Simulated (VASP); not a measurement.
# Be3P4Os (Pm-3m) in VASP: single point with PBE

Aim: the single point of Be3P4Os with PBE.

Everything below comes from runs of VASP 6.6.1. Logs are shortened: lines on timing, memory, paths and dates and some standing lists are left out, and cuts for length are marked.

**1. The cell of the first run**

Symmetry: Pm-3m, No. 221, cubic system. Conventional cell: a = 4.955 Å, b = 4.955 Å, c = 4.955 Å, α = 90.00°, β = 90.00°, γ = 90.00°. Be (site symmetry 4/mmm) has 6 P at 2.48 Å within 3.3 Å. Within 3.3 Å of P (site symmetry m-3m) lie 6 Be at 2.48 Å. P (site symmetry 4/mmm) has 4 Be at 2.48 Å and 2 Os at 2.48 Å within 3.3 Å. Os (site symmetry m-3m) has 6 P at 2.48 Å within 3.3 Å.

The cell was generated, and may not be a known phase.

**2. Single point, PBE**

INCAR reads:

```
PREC = Accurate
ENCUT = 520
EDIFF = 1E-7
ISMEAR = 0
SIGMA = 0.1
LREAL = False
LASPH = True
NELM = 100
ALGO = Normal
ISIF = 2
LWAVE = False
LCHARG = False
GGA = PE
NBANDS = 27
```

KPOINTS reads:

```
Automatic mesh
0
Gamma
  4 4 4
```

POSCAR reads:

```
Be3P4Os
1.0
    4.9553734500      0.0000000000      0.0000000000
    0.0000000000      4.9553734500      0.0000000000
    0.0000000000      0.0000000000      4.9553734500
Be P Os
3 4 1
Direct
    0.0000000000      0.0000000000      0.5000000000
    0.0000000000      0.5000000000      0.0000000000
    0.5000000000      0.0000000000      0.0000000000
    0.0000000000      0.0000000000      0.0000000000
    0.5000000000      0.5000000000      0.0000000000
    0.5000000000      0.0000000000      0.5000000000
    0.0000000000      0.5000000000      0.5000000000
    0.5000000000      0.5000000000      0.5000000000
```

Potentials or basis: VASP PAW PBE potentials, release 64 (Be, P, Os).

Started as:

```sh
> cat potpaw_PBE.64/Be/POTCAR potpaw_PBE.64/P/POTCAR potpaw_PBE.64/Os/POTCAR > POTCAR
> mpirun -np 1 vasp_std > vasp.out
```

OUTCAR:

```text
PREC = Accurate
   ENCUT = 520
   EDIFF = 1E-7
   ISMEAR = 0
   LREAL = False
   LASPH = True
   NELM = 100
   ISIF = 2
   GGA = PE

 ion  position               nearest neighbor table
   1  0.000  0.000  0.500-   4 2.48   6 2.48   7 2.48   4 2.48   7 2.48   6 2.48
   2  0.000  0.500  0.000-   4 2.48   5 2.48   7 2.48   7 2.48   4 2.48   5 2.48
   3  0.500  0.000  0.000-   4 2.48   5 2.48   6 2.48   6 2.48   5 2.48   4 2.48
   4  0.000  0.000  0.000-   1 2.48   2 2.48   3 2.48   1 2.48   2 2.48   3 2.48
   5  0.500  0.500  0.000-   2 2.48   3 2.48   8 2.48   8 2.48   3 2.48   2 2.48
   6  0.500  0.000  0.500-   1 2.48   3 2.48   8 2.48   3 2.48   8 2.48   1 2.48
   7  0.000  0.500  0.500-   1 2.48   2 2.48   8 2.48   2 2.48   1 2.48   8 2.48
   8  0.500  0.500  0.500-   5 2.48   6 2.48   7 2.48   5 2.48   6 2.48   7 2.48

  LATTYP: Found a simple cubic cell.
 ALAT       =     4.9553734500

  Lattice vectors:

 A1 = (   4.9553734500,   0.0000000000,   0.0000000000)
 A2 = (   0.0000000000,   4.9553734500,   0.0000000000)
 A3 = (   0.0000000000,   0.0000000000,   4.9553734500)

Analysis of symmetry for initial positions (statically):
=====================================================================
 Subroutine PRICEL returns:
 Original cell was already a primitive cell.

 Routine SETGRP: Setting up the symmetry group for a
 simple cubic supercell.

 Subroutine GETGRP returns: Found 48 space group operations
 (whereof 48 operations were pure point group operations)
 out of a pool of 48 trial point group operations.

The static configuration has the point symmetry O_h .

Analysis of symmetry for dynamics (positions and initial velocities):
=====================================================================
 Subroutine PRICEL returns:
 Original cell was already a primitive cell.

 Routine SETGRP: Setting up the symmetry group for a
 simple cubic supercell.

 Subroutine GETGRP returns: Found 48 space group operations
 (whereof 48 operations were pure point group operations)
 out of a pool of 48 trial point group operations.

The dynamic configuration has the point symmetry O_h .

 Subroutine INISYM returns: Found 48 space group operations
 (whereof 48 operations are pure point group operations),
 and found     1 'primitive' translations

----------------------------------------------------------------------------------------

                                     Primitive cell

  volume of cell :     121.6828

  direct lattice vectors                    reciprocal lattice vectors
     4.955373450  0.000000000  0.000000000     0.201801138  0.000000000  0.000000000
     0.000000000  4.955373450  0.000000000     0.000000000  0.201801138  0.000000000
     0.000000000  0.000000000  4.955373450     0.000000000  0.000000000  0.201801138

  length of vectors
     4.955373450  4.955373450  4.955373450     0.201801138  0.201801138  0.201801138

  position of ions in fractional coordinates (direct lattice)
     0.000000000  0.000000000  0.500000000
     0.000000000  0.500000000  0.000000000
     0.500000000  0.000000000  0.000000000
     0.000000000  0.000000000  0.000000000
     0.500000000  0.500000000  0.000000000
     0.500000000  0.000000000  0.500000000
     0.000000000  0.500000000  0.500000000
     0.500000000  0.500000000  0.500000000

  ion indices of the primitive-cell ions
   primitive index   ion index
                 1           1
                 2           2
                 3           3
                 4           4
                 5           5
                 6           6
                 7           7
                 8           8

----------------------------------------------------------------------------------------

 KPOINTS: Automatic mesh

Automatic generation of k-mesh.
 Grid dimensions read from file:
 generate k-points for:    4    4    4

 Generating k-lattice:

  Cartesian coordinates                     Fractional coordinates (reciprocal lattice)
     0.050450284  0.000000000  0.000000000     0.250000000  0.000000000  0.000000000
     0.000000000  0.050450284  0.000000000     0.000000000  0.250000000  0.000000000
     0.000000000  0.000000000  0.050450284     0.000000000  0.000000000  0.250000000

  Length of vectors
     0.050450284  0.050450284  0.050450284

  Shift w.r.t. Gamma in fractional coordinates (k-lattice)
     0.000000000  0.000000000  0.000000000

 Subroutine IBZKPT returns following result:
 ===========================================

 Found     10 irreducible k-points:

 Following reciprocal coordinates:
            Coordinates               Weight
  0.000000  0.000000  0.000000      1.000000
  0.250000  0.000000  0.000000      6.000000
  0.500000  0.000000  0.000000      3.000000
  0.250000  0.250000  0.000000     12.000000
  0.500000  0.250000  0.000000     12.000000
  0.500000  0.500000  0.000000      3.000000
  0.250000  0.250000  0.250000      8.000000
  0.500000  0.250000  0.250000     12.000000
  0.500000  0.500000  0.250000      6.000000
  0.500000  0.500000  0.500000      1.000000
   k-points           NKPTS =     10   k-points in BZ     NKDIM =     10   number of bands    NBANDS=     27
   number of dos      NEDOS =    301   number of ions     NIONS =      8
   total plane-waves  NPLWV =  64000
   dimension x,y,z NGX =    40 NGY =   40 NGZ =   40
   dimension x,y,z NGXF=    80 NGYF=   80 NGZF=   80
   ions per type =               3   4   1
   NGX,Y,Z   is equivalent  to a cutoff of  13.42, 13.42, 13.42 a.u.
   NGXF,Y,Z  is equivalent  to a cutoff of  26.84, 26.84, 26.84 a.u.
 SYSTEM =  unknown system
   PREC   = accura    normal or accurate (medium, high low for compatibility)
   ISTART =      0    job   : 0-new  1-cont  2-samecut
   ICHARG =      2    charge: 1-file 2-atom 10-const
   ISPIN  =      1    spin polarized calculation?
   LNONCOLLINEAR =      F non collinear calculations
   LSORBIT =      F    spin-orbit coupling
   LASPH  =      T    aspherical Exc in radial PAW
   ENCUT  =  520.0 eV  38.22 Ry    6.18 a.u.   9.21  9.21  9.21*2*pi/ulx,y,z
   NELM   =    100;   NELMIN=  2; NELMDL= -5     # of ELM steps
   EDIFF  = 0.1E-06   stopping-criterion for ELM
   LREAL  =      F    real-space projection
   EDIFFG = 0.1E-05   stopping-criterion for IOM
   NSW    =      0    number of steps for IOM
   IBRION =     -1    ionic relax: 0-MD 1-quasi-New 2-CG
   NFREE  =      0    steps in history (QN), initial steepest desc. (CG)
   ISIF   =      2    stress and relaxation
   ISYM   =      2    0-nonsym 1-usesym 2-fastsym
   POTIM  = 0.5000    time-step for ionic-motion
   TEBEG  =    0.0;   TEEND  =   0.0 temperature during run
   PSTRESS=    0.0 pullay stress
   NELECT =      34.0000    total number of electrons
   NUPDOWN=      -1.0000    fix difference up-down
   EMIN   =  10.00;   EMAX   =-10.00  energy-range for DOS
   EFERMI =   0.00;   METHOD = LEGACY
   ISMEAR =     0;   SIGMA  =   0.10  broadening in eV -4-tet -1-fermi 0-gaus
   EFERMI_NEDOS =   21; number of points for ismear=-14 and -15
   IALGO  =     38    algorithm
   IMIX   =      4    mixing-type and parameters
     AMIX     =   0.40;   BMIX     =  1.00
     AMIX_MAG =   1.60;   BMIX_MAG =  1.00
  volume/ion in A,a.u.               =      15.21       102.64
  Fermi-wavevector in a.u.,A,eV,Ry     =   1.070265  2.022508 15.585033  1.145468
  Thomas-Fermi vector in A             =   2.205970
   LORBIT       =      0    0 simple, 1 ext, 2 COOP (PROOUT), +10 PAW based schemes
   GGA     = PE    functional components
   LHFCALC =     F    Hartree Fock is set to
   AEXX    =    0.0000 exact exchange contribution
   IVDW    =     0    specifies the selected vdW correction
   LEPSILON=     F    determine dielectric tensor
   LRPA    =     F    only Hartree local field effects (RPA)
 non-spin polarized calculation
 Gauss-broadening in eV      SIGMA  =   0.10
  energy-cutoff  :      520.00
  volume of cell :      121.68
 maximum number of plane-waves:      3328
 NGX is ok and might be reduce to    40

 number of electron      34.0000003 magnetization

 Free energy of the ion-electron system (eV)
  ---------------------------------------------------
  ext. energy  EPLUGINS =         0.00000000
  ---------------------------------------------------
  free energy    TOTEN  =       -41.02656251 eV

  energy without entropy =      -40.99599231  energy(sigma->0) =      -41.01127741

 E-fermi :   5.9904     XC(G=0): -10.4897

 val. band max:        5.9590133079   @ k =   0.5000   0.5000   0.0000
 cond. band min:       6.0058344453   @ k =   0.2500   0.2500   0.0000
 fundamental gap:      0.0468211374
 Fermi energy:         5.9903909777

 k-point     1 :       0.0000    0.0000    0.0000
  band No.  band energies     occupation
      1      -6.8262      2.00000
      2      -4.0504      2.00000
      3      -4.0504      2.00000
      4      -3.1890      2.00000
      5       0.5327      2.00000
      6       0.5327      2.00000
[... 19 lines left out ...]
     26      11.2312      0.00000
     27      11.2312      0.00000

 k-point     2 :       0.2500    0.0000    0.0000
  band No.  band energies     occupation
      1      -6.5135      2.00000
      2      -4.4683      2.00000
      3      -4.0231      2.00000
      4      -3.2642      2.00000
      5       0.7412      2.00000
      6       0.7412      2.00000
[... 19 lines left out ...]
     26      11.9438      0.00000
     27      12.3638      0.00000

 k-point     3 :       0.5000    0.0000    0.0000
  band No.  band energies     occupation
      1      -5.8306      2.00000
      2      -5.3886      2.00000
      3      -3.9950      2.00000
      4      -3.0483      2.00000
      5       0.8484      2.00000
      6       1.1000      2.00000
[... 19 lines left out ...]
     26      11.0988      0.00000
     27      12.7035      0.00000

 k-point     4 :       0.2500    0.2500    0.0000
  band No.  band energies     occupation
      1      -6.2049      2.00000
      2      -4.3164      2.00000
      3      -4.2970      2.00000
      4      -3.5272      2.00000
      5       0.9195      2.00000
      6       0.9559      2.00000
[... 19 lines left out ...]
     26      12.0711      0.00000
     27      12.4017      0.00000

 k-point     5 :       0.5000    0.2500    0.0000
  band No.  band energies     occupation
      1      -5.5308      2.00000
      2      -5.1393      2.00000
      3      -4.1279      2.00000
      4      -3.5249      2.00000
      5       0.5975      2.00000
      6       0.8210      2.00000
[... 19 lines left out ...]
     26      11.6820      0.00000
     27      12.0618      0.00000

 k-point     6 :       0.5000    0.5000    0.0000
  band No.  band energies     occupation
      1      -5.0083      2.00000
      2      -4.4972      2.00000
      3      -4.4972      2.00000
      4      -4.3780      2.00000
      5       0.2839      2.00000
      6       0.9349      2.00000
[... 19 lines left out ...]
     26      10.6964      0.00000
     27      12.6596      0.00000

 k-point     7 :       0.2500    0.2500    0.2500
  band No.  band energies     occupation
      1      -5.9004      2.00000
      2      -4.2282      2.00000
      3      -4.2282      2.00000
      4      -3.8639      2.00000
      5       0.3897      2.00000
      6       0.3897      2.00000
[... 19 lines left out ...]
     26      11.4680      0.00000
     27      11.8306      0.00000

 k-point     8 :       0.5000    0.2500    0.2500
  band No.  band energies     occupation
      1      -5.2292      2.00000
      2      -4.9169      2.00000
      3      -4.1532      2.00000
      4      -3.7273      2.00000
      5      -0.0564      2.00000
      6       0.0971      2.00000
[... 19 lines left out ...]
     26      11.1410      0.00000
     27      11.2703      0.00000

 k-point     9 :       0.5000    0.5000    0.2500
  band No.  band energies     occupation
      1      -4.6955      2.00000
      2      -4.3977      2.00000
      3      -4.3977      2.00000
      4      -4.2599      2.00000
      5      -0.0258      2.00000
      6      -0.0054      2.00000
[... 19 lines left out ...]
     26      10.1321      0.00000
     27      11.4076      0.00000

 k-point    10 :       0.5000    0.5000    0.5000
  band No.  band energies     occupation
      1      -4.2842      2.00000
      2      -4.2842      2.00000
      3      -4.2842      2.00000
      4      -4.1230      2.00000
      5      -0.6706      2.00000
      6      -0.6222      2.00000
[... 19 lines left out ...]
     26       9.6282      0.00000
     27       9.6283      0.00000

------------------------ aborting loop because EDIFF is reached ----------------------------------------

  FORCE on cell =-STRESS in cart. coord.  units (eV):
  Direction    XX          YY          ZZ          XY          YZ          ZX
  --------------------------------------------------------------------------------------
  -------------------------------------------------------------------------------------
  Total      -10.1051157    -10.1051157    -10.1051157      0.0000000      0.0000000     -0.0000000
  in kB     -133.0523979   -133.0523979   -133.0523979      0.0000000      0.0000000     -0.0000000
  external PRESSURE =    -133.0523979 kB  Pullay stress =       0.0000000 kB

 VOLUME and BASIS-vectors are now :
 -----------------------------------------------------------------------------
  energy-cutoff  :      520.00
  volume of cell :      121.68
      direct lattice vectors                 reciprocal lattice vectors
     4.955373450  0.000000000  0.000000000     0.201801138  0.000000000  0.000000000
     0.000000000  4.955373450  0.000000000     0.000000000  0.201801138  0.000000000
     0.000000000  0.000000000  4.955373450     0.000000000  0.000000000  0.201801138

 POSITION                                       TOTAL-FORCE (eV/Angst)
 -----------------------------------------------------------------------------------
      0.00000      0.00000      2.47769         0.000000      0.000000      0.000000
      0.00000      2.47769      0.00000         0.000000      0.000000      0.000000
      2.47769      0.00000      0.00000         0.000000      0.000000      0.000000
      0.00000      0.00000      0.00000         0.000000      0.000000      0.000000
      2.47769      2.47769      0.00000         0.000000      0.000000      0.000000
      2.47769      0.00000      2.47769         0.000000      0.000000      0.000000
      0.00000      2.47769      2.47769         0.000000      0.000000      0.000000
      2.47769      2.47769      2.47769         0.000000      0.000000      0.000000
 -----------------------------------------------------------------------------------
    total drift:                                0.000000     -0.000000     -0.000000

  FREE ENERGIE OF THE ION-ELECTRON SYSTEM (eV)
  ---------------------------------------------------
  free  energy   TOTEN  =       -41.0265625101 eV

  energy  without entropy=      -40.9959923143  energy(sigma->0) =      -41.01127741
```

Wall time 36 s (1 thread of AMD EPYC 7R13 (Zen 3), shared host); peak memory 0.22 GiB.

Results:

```yaml
Free_energy: -41.0266 eV
Pressure: -13.3 GPa
Band_gap_on_the_k_mesh: zero (bands 17 and 18 overlap by 2.65 eV)
```

Caveat: the cell stands under tension; spin-orbit coupling is left out, which moves the levels of the heavy elements.

The gap in the log of VASP goes by the Fermi energy; the results here count the filled bands.